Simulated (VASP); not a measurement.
ZrH5:

```xyz
6
Lattice="2.2916 -2.3920 0.0000 2.2916 2.3920 0.0000 0.0000 0.0000 5.3774" Properties=species:S:1:pos:R:3 pbc="T T T"
Zr    2.2916    0.0000    2.0727
H     2.2916   -1.3588    4.0281
H     2.2916    1.3588    4.0281
H     2.2916    0.0000    3.5470
H     2.2916   -1.8277    1.2148
H     2.2916    1.8277    1.2148
```

The cell was generated, and may not be a known phase.

| Item | Value |
| --- | --- |
| Program | VASP 6.6.1 |
| Task | relaxation of cell and atoms |
| Functional | PBE |
| Potentials or basis | VASP PAW PBE potentials, release 64 (Zr_sv, H) |
| Cutoff | 500 eV |
| k mesh | 5 × 5 × 3 |
| Occupations | gaussian, width 0.2 eV |
| Spin | no spin polarisation |

At the start: pressure 0.2 GPa; volume 9.83 Å³/atom.

Task: Where does the relaxation end?

Result: Over 21 steps the energy falls by 764.8 meV/atom and the volume is 8.15 Å³/atom (-17.0 %); space group Cmm2 (No. 35, to 0.1 Å) before and after.

The path:
```
step  energy change (eV)  largest force (eV/Å)  pressure (GPa)  volume (Å³)
   1              0.0000                8.2791            0.23        58.95
   2             -1.5217                2.8205           -9.46        58.93
   3             -1.5655                2.2480           -8.97        58.97
   4             -2.6254                2.2420           -7.38        54.62
   5             -3.7966                2.2438           16.47        42.29
   6             -3.9311                0.7191            2.35        46.85
   7             -4.0040                0.4923            6.07        45.32
   8             -4.0067                0.4924            7.02        44.98
   9             -4.3033                0.6092            2.25        46.48
  10             -4.3682                1.1528           -1.11        47.94
  11             -4.3741                1.0416           -0.48        47.62
  12             -4.4629                0.6356           -1.91        47.85
  13             -4.4629                0.6764           -1.94        47.86
  14             -4.5371                0.5063            0.40        47.38
  15             -4.5531                0.3777            2.13        47.06
  16             -4.5736                0.1928            1.60        47.74
  17             -4.5750                0.3876            1.47        47.96
  18             -4.5857                0.0983           -0.34        48.96
  19             -4.5857                0.0981           -0.34        48.96
  20             -4.5876                0.0851           -0.05        48.94
  21             -4.5890                0.0707            0.48        48.92
```

Final structure:
```
CELL_PARAMETERS angstrom
1.73826 -2.86164 0.00000
1.73826 2.86164 0.00000
0.00000 0.00000 4.91744
ATOMIC_POSITIONS crystal
Zr 0.50000 0.50000 0.37111
H 0.67832 0.32168 0.70237
H 0.32168 0.67832 0.70237
H 0.50000 0.50000 0.75750
H 0.83852 0.16148 0.23085
H 0.16148 0.83852 0.23085
```

Caveat: the k points lie up to 0.43 Å⁻¹ apart in the final cell, too coarse for converged energies and pressures of a metal; the volume moved by over 15 % at a fixed basis, so the end points are rough; an odd number of electrons without spin polarisation forces a metal; a magnetic or distorted state may lie lower; the relaxation stopped at a loose force limit of 0.08 eV/Å, so its end isn't a converged minimum.

The PBE cell relaxation behind this (6 atoms in its input) took 2.8 min on one MPI rank of Intel Xeon 8481C. Command: `mpirun -np 1 vasp_std > vasp.out`. The host was shared, so the time is rough.
